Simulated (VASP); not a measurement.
Input of a VASP 6.6.1 run:

The input INCAR:

```
PREC = Accurate
ENCUT = 500
EDIFF = 1E-7
ISMEAR = -1
SIGMA = 0.1
LREAL = False
LASPH = True
NELM = 120
ALGO = Normal
ISIF = 3
LWAVE = False
LCHARG = False
GGA = RE
IBRION = 2
NSW = 80
EDIFFG = -0.01
GGA_COMPAT = False
NELMIN = 4
```

File KPOINTS:

```
Automatic mesh
0
Gamma
  10 10 10
```

POSCAR

```
Sn
1.0
    3.1167899200      0.0000000000      0.0000000000
    0.0000000000      3.1167899200      0.0000000000
    0.0000000000      0.0000000000      3.1167899200
Sn
1
Direct
    0.0000000000      0.0000000000      0.0000000000
```

Potentials or basis: VASP PAW PBE potentials, release 64 (Sn_d).

Launch:

```console
$ cat potpaw_PBE.64/Sn_d/POTCAR > POTCAR
$ mpirun -np 1 vasp_std > vasp.out
```

Question: Estimate the band gap on the k mesh.

Answer: Zero (bands 7 and 8 overlap by 7.26 eV).

Question: What does it give for the relaxed volume?

Answer: 29.93 Å³/atom.

Question: Predict the relaxed cell.

Answer: a = 3.105 Å, b = 3.105 Å, c = 3.105 Å, α = 90.00°, β = 90.00°, γ = 90.00°.

Step by step:
```
step  energy change (eV)  largest force (eV/Å)  pressure (GPa)  volume (Å³)
   1              0.0000                0.0000           -0.48        30.28
   2             -0.0005                0.0000            0.06        29.88
   3             -0.0005                0.0000            0.01        29.93
```

Caveat: the PAW data sets were made with another functional, which shifts forces and pressure a little; spin-orbit coupling is left out, which moves the levels of the heavy elements.

Run time: the revPBE cell relaxation behind this took 20 s on one MPI rank of Intel Xeon 8481C. The host was shared, so the time is rough.
